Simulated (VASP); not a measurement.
# Li15ZrCl16 (a cell with a defect) in VASP: single point with PBEsol

Aim: the single point of Li15ZrCl16 (a cell with a defect) with PBEsol.

Program: VASP 6.6.1. These are calculated values, not measurements. Logs are shortened: lines on timing, memory, paths and dates and some standing lists are left out, and cuts for length are marked.

## Step 1: The cell of the first run

The cell holds a defect, 64 atoms: a = 10.133 Å, b = 10.133 Å, c = 10.133 Å, α = 90.00°, β = 90.00°, γ = 90.00°.

## Step 2: Single point, PBEsol

Contents of INCAR:

```
PREC = Accurate ; ENCUT = 650
EDIFF = 1E-6 ; ISMEAR = -1
SIGMA = 0.05 ; LREAL = Auto
LASPH = True ; NELM = 120
ALGO = Normal ; ISIF = 2
LWAVE = False ; LCHARG = True
GGA = PS ; LELF = True
LVHAR = True ; ISYM = 0
NBANDS = 207 ; GGA_COMPAT = False
```

Contents of KPOINTS:

```
Automatic mesh
0
Gamma
  1 1 1
  0.25 0.25 0.25
```

Contents of POSCAR:

```
Li15ZrCl16
1.0
   10.1327090000      0.0000000000      0.0000000000
    0.0000000000     10.1327090000      0.0000000000
    0.0000000000      0.0000000000     10.1327090000
Cl Li Zr
32 30 2
Direct
    0.2543750000      0.9987320000      0.9996240000
    0.2504980000      0.0025710000      0.4992920000
    0.2357690000      0.5169590000      0.0024980000
    0.2335270000      0.5145710000      0.4972690000
    0.7548010000      0.9973670000      0.9995820000
    0.7529530000      0.9957890000      0.5001320000
    0.7478930000      0.4999310000      0.0005190000
    0.7518640000      0.4961200000      0.5000070000
    0.9985800000      0.2544920000      0.9997050000
    0.0023030000      0.2506120000      0.4992760000
    0.9972950000      0.7547730000      0.9994810000
    0.9956670000      0.7532080000      0.5001930000
    0.5168560000      0.2357680000      0.0022360000
    0.5144850000      0.2335520000      0.4972960000
    0.4997430000      0.7481050000      0.0004990000
    0.4959240000      0.7518480000      0.5001770000
    0.0024380000      0.0025480000      0.2485380000
    0.0028820000      0.0031800000      0.7505390000
    0.9971290000      0.5012870000      0.2496740000
    0.9982820000      0.5008930000      0.7506860000
    0.5010510000      0.9973820000      0.2497070000
    0.5008160000      0.9982880000      0.7506510000
    0.4958470000      0.4960910000      0.2441960000
    0.4945630000      0.4946850000      0.7625560000
    0.2542360000      0.2544510000      0.2555990000
    0.2558720000      0.2557440000      0.7373220000
    0.2492890000      0.7532340000      0.2500820000
    0.2495210000      0.7521960000      0.7490320000
    0.7531710000      0.2494100000      0.2499940000
    0.7521260000      0.2496980000      0.7490090000
    0.7477020000      0.7479310000      0.2512600000
    0.7475290000      0.7474590000      0.7491440000
    0.0013280000      0.0014770000      0.9994160000
    0.0020800000      0.0017950000      0.4998190000
    0.9923080000      0.5068720000      0.9999860000
    0.9951120000      0.5008630000      0.5010590000
    0.5067380000      0.9923000000      0.9999080000
    0.5011930000      0.9950430000      0.5002320000
    0.4877970000      0.4879330000      0.0005640000
    0.2623210000      0.2627370000      0.4992060000
    0.2491220000      0.7554010000      0.9989710000
    0.2434980000      0.7578570000      0.5002480000
    0.7554540000      0.2495180000      0.9990570000
    0.7577940000      0.2438200000      0.4997270000
    0.7484380000      0.7485160000      0.0000550000
    0.7495030000      0.7494510000      0.5004580000
    0.2516390000      0.0005530000      0.2521160000
    0.2522970000      0.0018790000      0.7481860000
    0.2460240000      0.5049410000      0.2496180000
    0.2492220000      0.5008850000      0.7497160000
    0.7513080000      0.9986800000      0.2496030000
    0.7507510000      0.9992100000      0.7497210000
    0.7495780000      0.4982360000      0.2480150000
    0.7481500000      0.4981430000      0.7513100000
    0.0004010000      0.2524360000      0.2520310000
    0.0019330000      0.2519040000      0.7480540000
    0.9990260000      0.7513190000      0.2500980000
    0.9991960000      0.7512580000      0.7503000000
    0.5045340000      0.2455880000      0.2498020000
    0.5015190000      0.2491840000      0.7498460000
    0.4982950000      0.7497370000      0.2479380000
    0.4983590000      0.7484870000      0.7512980000
    0.4900700000      0.4900450000      0.5054530000
    0.2604340000      0.2605980000      0.9942900000
```

Potentials or basis: VASP PAW PBE potentials, release 64 (Cl, Li_sv, Zr_sv).

The run is started by

```bash
$ cat potpaw_PBE.64/Cl/POTCAR potpaw_PBE.64/Li_sv/POTCAR potpaw_PBE.64/Zr_sv/POTCAR > POTCAR
$ mpirun -np 1 vasp_std > vasp.out
```

OUTCAR:

```text
PREC = Accurate
   ENCUT = 650
   EDIFF = 1E-6
   ISMEAR = -1
   LREAL = Auto
   LASPH = True
   NELM = 120
   ISIF = 2
   GGA = PS
   ISYM = 0

 ion  position               nearest neighbor table
   1  0.254  0.999  1.000-  41 2.47  48 2.55  37 2.56  47 2.56  33 2.56  64 2.65
   2  0.250  0.003  0.499-  42 2.48  47 2.50  34 2.52  48 2.52  38 2.54
   3  0.236  0.517  0.002-  41 2.42  35 2.47  49 2.51  50 2.57  39 2.57  64 2.61
   4  0.234  0.515  0.497-  36 2.42  42 2.47  49 2.51  50 2.57  40 2.57  63 2.61
   5  0.755  0.997  1.000-  33 2.50  37 2.51  45 2.52  52 2.53  51 2.53  43 2.55
   6  0.753  0.996  0.500-  46 2.50  44 2.51  34 2.53  52 2.53  51 2.54  38 2.55
   7  0.748  0.500  0.001-  35 2.48  53 2.51  45 2.52  54 2.53  43 2.54
   8  0.752  0.496  0.500-  36 2.47  54 2.55  53 2.55  44 2.56  46 2.57  63 2.65
   9  0.999  0.254  1.000-  43 2.46  56 2.55  55 2.56  35 2.56  33 2.56  64 2.65
  10  0.002  0.251  0.499-  44 2.48  55 2.51  56 2.52  34 2.52  36 2.54
  11  0.997  0.755  0.999-  33 2.50  35 2.51  45 2.52  58 2.53  57 2.54  41 2.55
  12  0.996  0.753  0.500-  46 2.49  42 2.51  34 2.52  57 2.53  58 2.53  36 2.56
  13  0.517  0.236  0.002-  43 2.42  37 2.47  59 2.51  60 2.57  39 2.57  64 2.61
  14  0.514  0.234  0.497-  38 2.42  44 2.47  59 2.51  60 2.57  40 2.57  63 2.61
  15  0.500  0.748  0.000-  37 2.48  61 2.51  45 2.52  62 2.53  41 2.54
  16  0.496  0.752  0.500-  38 2.46  62 2.54  61 2.56  42 2.56  46 2.57  63 2.65
  17  0.002  0.003  0.249-  33 2.52  47 2.53  55 2.53  51 2.54  57 2.55  34 2.55
  18  0.003  0.003  0.751-  56 2.52  33 2.52  48 2.53  34 2.54  58 2.55  52 2.56
  19  0.997  0.501  0.250-  53 2.51  55 2.52  49 2.52  35 2.53  57 2.53  36 2.55
  20  0.998  0.501  0.751-  56 2.52  35 2.53  36 2.53  54 2.53  58 2.54  50 2.54
  21  0.501  0.997  0.250-  61 2.51  59 2.52  47 2.53  37 2.53  51 2.54  38 2.54
[... 15 lines left out ...]
  37  0.507  0.992  1.000-  13 2.47  15 2.48   5 2.51  22 2.53  21 2.53   1 2.56
  38  0.501  0.995  0.500-  14 2.42  16 2.46  22 2.54  21 2.54   2 2.54   6 2.55
  39  0.488  0.488  0.001-  24 2.41  23 2.47   3 2.57  13 2.57
  40  0.262  0.263  0.499-  26 2.41  25 2.47   4 2.57  14 2.57
  41  0.249  0.755  0.999-   3 2.42   1 2.47  28 2.53  15 2.54  27 2.54  11 2.55
  42  0.243  0.758  0.500-   4 2.47   2 2.48  12 2.51  28 2.52  27 2.54  16 2.56
  43  0.755  0.250  0.999-  13 2.42   9 2.46  30 2.53   7 2.54  29 2.54   5 2.55
  44  0.758  0.244  0.500-  14 2.47  10 2.48   6 2.51  30 2.53  29 2.53   8 2.56
  45  0.748  0.749  0.000-   7 2.52  15 2.52   5 2.52  11 2.52  32 2.54  31 2.55
  46  0.750  0.749  0.500-  12 2.49   6 2.50  32 2.52  31 2.53   8 2.57  16 2.57
[... 16 lines left out ...]
  63  0.490  0.490  0.505-  24 2.61  14 2.61   4 2.61  23 2.65   8 2.65  16 2.65
  64  0.260  0.261  0.994-  26 2.60   3 2.61  13 2.61  25 2.65   9 2.65   1 2.65

IMPORTANT INFORMATION: All symmetrisations will be switched off!
NOSYMM: (Re-)initialisation of all symmetry stuff for point group C_1.

----------------------------------------------------------------------------------------

                                     Primitive cell

  volume of cell :    1040.3434

  direct lattice vectors                    reciprocal lattice vectors
    10.132709000  0.000000000  0.000000000     0.098690291  0.000000000  0.000000000
     0.000000000 10.132709000  0.000000000     0.000000000  0.098690291  0.000000000
     0.000000000  0.000000000 10.132709000     0.000000000  0.000000000  0.098690291

  length of vectors
    10.132709000 10.132709000 10.132709000     0.098690291  0.098690291  0.098690291

  position of ions in fractional coordinates (direct lattice)
     0.254375000  0.998732000  0.999624000
     0.250498000  0.002571000  0.499292000
     0.235769000  0.516959000  0.002498000
     0.233527000  0.514571000  0.497269000
     0.754801000  0.997367000  0.999582000
     0.752953000  0.995789000  0.500132000
[... 56 lines left out ...]
     0.490070000  0.490045000  0.505453000
     0.260434000  0.260598000  0.994290000

  ion indices of the primitive-cell ions
   primitive index   ion index
                 1           1
                 2           2
                 3           3
                 4           4
                 5           5
                 6           6
[... 56 lines left out ...]
                63          63
                64          64

----------------------------------------------------------------------------------------

 KPOINTS: Automatic mesh

Automatic generation of k-mesh.
 Grid dimensions read from file:
 generate k-points for:    1    1    1

 Generating k-lattice:

  Cartesian coordinates                     Fractional coordinates (reciprocal lattice)
     0.098690291  0.000000000  0.000000000     1.000000000  0.000000000  0.000000000
     0.000000000  0.098690291  0.000000000     0.000000000  1.000000000  0.000000000
     0.000000000  0.000000000  0.098690291     0.000000000  0.000000000  1.000000000

  Length of vectors
     0.098690291  0.098690291  0.098690291

  Shift w.r.t. Gamma in fractional coordinates (k-lattice)
     0.250000000  0.250000000  0.250000000

 Subroutine IBZKPT returns following result:
 ===========================================

 Found      4 irreducible k-points:

 Following reciprocal coordinates:
            Coordinates               Weight
  0.250000  0.250000  0.250000      2.000000
 -0.250000  0.250000  0.250000      2.000000
 -0.250000 -0.250000  0.250000      2.000000
  0.250000 -0.250000  0.250000      2.000000
   k-points           NKPTS =      4   k-points in BZ     NKDIM =      4   number of bands    NBANDS=    207
   number of dos      NEDOS =    301   number of ions     NIONS =     64
   total plane-waves  NPLWV = 592704
   dimension x,y,z NGX =    84 NGY =   84 NGZ =   84
   dimension x,y,z NGXF=   168 NGYF=  168 NGZF=  168
   ions per type =              32  30   2
   NGX,Y,Z   is equivalent  to a cutoff of  13.78, 13.78, 13.78 a.u.
   NGXF,Y,Z  is equivalent  to a cutoff of  27.56, 27.56, 27.56 a.u.
 SYSTEM =  unknown system
   PREC   = accura    normal or accurate (medium, high low for compatibility)
   ISTART =      0    job   : 0-new  1-cont  2-samecut
   ICHARG =      2    charge: 1-file 2-atom 10-const
   ISPIN  =      1    spin polarized calculation?
   LNONCOLLINEAR =      F non collinear calculations
   LSORBIT =      F    spin-orbit coupling
   LASPH  =      T    aspherical Exc in radial PAW
   ENCUT  =  650.0 eV  47.77 Ry    6.91 a.u.  21.06 21.06 21.06*2*pi/ulx,y,z
   NELM   =    120;   NELMIN=  2; NELMDL= -5     # of ELM steps
   EDIFF  = 0.1E-05   stopping-criterion for ELM
   LREAL  =      T    real-space projection
   EDIFFG = 0.1E-04   stopping-criterion for IOM
   NSW    =      0    number of steps for IOM
   IBRION =     -1    ionic relax: 0-MD 1-quasi-New 2-CG
   NFREE  =      0    steps in history (QN), initial steepest desc. (CG)
   ISIF   =      2    stress and relaxation
   ISYM   =      0    0-nonsym 1-usesym 2-fastsym
   POTIM  = 0.5000    time-step for ionic-motion
   TEBEG  =    0.0;   TEEND  =   0.0 temperature during run
   PSTRESS=    0.0 pullay stress
   NELECT =     338.0000    total number of electrons
   NUPDOWN=      -1.0000    fix difference up-down
   EMIN   =  10.00;   EMAX   =-10.00  energy-range for DOS
   EFERMI =   0.00;   METHOD = LEGACY
   ISMEAR =    -1;   SIGMA  =   0.05  broadening in eV -4-tet -1-fermi 0-gaus
   EFERMI_NEDOS =   21; number of points for ismear=-14 and -15
   IALGO  =     38    algorithm
   IMIX   =      4    mixing-type and parameters
     AMIX     =   0.40;   BMIX     =  1.00
     AMIX_MAG =   1.60;   BMIX_MAG =  1.00
  volume/ion in A,a.u.               =      16.26       109.70
  Fermi-wavevector in a.u.,A,eV,Ry     =   1.125438  2.126769 17.233278  1.266610
  Thomas-Fermi vector in A             =   2.262115
   LORBIT       =      0    0 simple, 1 ext, 2 COOP (PROOUT), +10 PAW based schemes
   GGA     = PS    functional components
   LHFCALC =     F    Hartree Fock is set to
   AEXX    =    0.0000 exact exchange contribution
   IVDW    =     0    specifies the selected vdW correction
   LEPSILON=     F    determine dielectric tensor
   LRPA    =     F    only Hartree local field effects (RPA)
 non-spin polarized calculation
  energy-cutoff  :      650.00
  volume of cell :     1040.34
 maximum number of plane-waves:     39213
   NGX = 43   NGY = 43   NGZ = 43

 number of electron     337.9999879 magnetization

 Free energy of the ion-electron system (eV)
  ---------------------------------------------------
  ext. energy  EPLUGINS =         0.00000000
  ---------------------------------------------------
  free energy    TOTEN  =      -248.31098924 eV

  energy without entropy =     -248.05578936  energy(sigma->0) =     -248.18338930

 E-fermi :   6.5992     XC(G=0):  -9.2821

 val. band max:        6.5764169419   @ k =   0.2500  -0.2500   0.2500
 cond. band min:       6.6019555127   @ k =  -0.2500  -0.2500   0.2500
 fundamental gap:      0.0255385708
 Fermi energy:         6.5991769143

 k-point     1 :       0.2500    0.2500    0.2500
  band No.  band energies     occupation
      1     -42.9008      2.00000
      2     -42.8988      2.00000
      3     -41.5705      2.00000
      4     -41.5699      2.00000
      5     -41.5696      2.00000
      6     -41.5689      2.00000
[... 725 lines left out ...]
    180       8.5204      0.00000
    181       8.6787      0.00000
 [bands above 181 left out]

------------------------ aborting loop because EDIFF is reached ----------------------------------------

  FORCE on cell =-STRESS in cart. coord.  units (eV):
  Direction    XX          YY          ZZ          XY          YZ          ZX
  --------------------------------------------------------------------------------------
  -------------------------------------------------------------------------------------
  Total        3.9423720      3.9615249      2.6344103     -2.8242133      0.1477434      0.1286101
  in kB        6.0714368      6.1009331      4.0571148     -4.3494201      0.2275317      0.1980655
  external PRESSURE =       5.4098282 kB  Pullay stress =       0.0000000 kB

 VOLUME and BASIS-vectors are now :
 -----------------------------------------------------------------------------
  energy-cutoff  :      650.00
  volume of cell :     1040.34
      direct lattice vectors                 reciprocal lattice vectors
    10.132709000  0.000000000  0.000000000     0.098690291  0.000000000  0.000000000
     0.000000000 10.132709000  0.000000000     0.000000000  0.098690291  0.000000000
     0.000000000  0.000000000 10.132709000     0.000000000  0.000000000  0.098690291

 POSITION                                       TOTAL-FORCE (eV/Angst)
 -----------------------------------------------------------------------------------
      2.57751     10.11986     10.12890        -0.009221     -0.030378      0.001141
      2.53822      0.02605      5.05918        -0.003106     -0.003987      0.006704
      2.38898      5.23820      0.02531         0.002631      0.074707      0.000422
      2.36626      5.21400      5.03868        -0.070302     -0.005363     -0.002428
      7.64818     10.10603     10.12847        -0.012251     -0.009534     -0.001509
      7.62945     10.09004      5.06769         0.014711      0.008406     -0.002074
[... 56 lines left out ...]
      4.96574      4.96548      5.12161        -0.005861     -0.000199     -0.098739
      2.63890      2.64056     10.07485        -0.002034     -0.005340      0.107184
 -----------------------------------------------------------------------------------
    total drift:                                0.004832     -0.005995     -0.019166

  FREE ENERGIE OF THE ION-ELECTRON SYSTEM (eV)
  ---------------------------------------------------
  free  energy   TOTEN  =      -248.3109892382 eV

  energy  without entropy=     -248.0557893611  energy(sigma->0) =     -248.18338930
```

Run time: 32 min. Hardware: 1 thread of Intel Xeon Platinum 8375C at 2.90GHz (Ice Lake), shared host; peak memory 1.6 GiB.

What came out:

```
Free energy            : -248.3110 eV
Pressure               : 0.5 GPa
Largest force          : 0.107 eV/Å
Band gap on the k mesh : 0.03 eV
```

Forces on the atoms (eV/Å):
```
Cl  -0.009 -0.030  0.001
Cl  -0.003 -0.004  0.007
Cl   0.003  0.075  0.000
Cl  -0.070 -0.005 -0.002
Cl  -0.012 -0.010 -0.002
Cl   0.015  0.008 -0.002
Cl   0.000  0.004 -0.006
Cl   0.030  0.010 -0.001
Cl  -0.028 -0.005 -0.002
Cl  -0.001 -0.006  0.006
Cl  -0.011 -0.007  0.005
Cl   0.009  0.008  0.001
Cl   0.072  0.003  0.005
Cl  -0.004 -0.071 -0.003
Cl   0.006 -0.002 -0.008
Cl   0.012  0.031 -0.004
Cl   0.000 -0.001  0.000
Cl   0.003 -0.005  0.004
Cl  -0.003  0.000 -0.005
Cl  -0.001 -0.007  0.002
Cl  -0.001 -0.012 -0.008
Cl  -0.004 -0.002  0.001
Cl   0.019  0.011 -0.003
Cl   0.035  0.034  0.072
Cl  -0.014 -0.013 -0.002
Cl  -0.037 -0.037 -0.079
Cl   0.002  0.006  0.009
Cl   0.007 -0.001 -0.001
Cl   0.002  0.001  0.008
Cl   0.001  0.004 -0.003
Cl   0.002 -0.002 -0.001
Cl  -0.002  0.001 -0.002
Li   0.008  0.008  0.000
Li  -0.002  0.005 -0.002
Li   0.001 -0.001  0.000
Li   0.000  0.000 -0.006
Li  -0.001  0.003  0.001
Li  -0.006  0.002  0.002
Li  -0.018 -0.017  0.030
Li   0.020  0.017 -0.029
Li   0.007  0.000  0.004
Li   0.004  0.003 -0.006
Li  -0.002  0.004  0.004
Li   0.001  0.001  0.000
Li  -0.003 -0.002  0.001
Li  -0.014 -0.012  0.001
Li   0.004  0.007 -0.005
Li  -0.006 -0.001  0.004
Li   0.007 -0.015  0.004
Li  -0.009  0.013  0.002
Li   0.004  0.002  0.002
Li   0.006  0.000  0.001
Li  -0.004  0.002  0.000
Li   0.004  0.005  0.000
Li   0.008 -0.005 -0.004
Li  -0.001  0.002  0.006
Li  -0.005  0.004 -0.002
Li  -0.002  0.000 -0.004
Li  -0.013  0.016 -0.001
Li   0.006 -0.009 -0.001
Li  -0.001 -0.004  0.002
Li   0.001  0.001  0.002
Zr  -0.006  0.000 -0.099
Zr  -0.002 -0.005  0.107
```

Stress tensor (GPa, compression positive):
```
 0.61 -0.43  0.02
-0.43  0.61  0.02
 0.02  0.02  0.41
```

Caveat: the PAW data sets were made with another functional, which shifts forces and pressure a little.
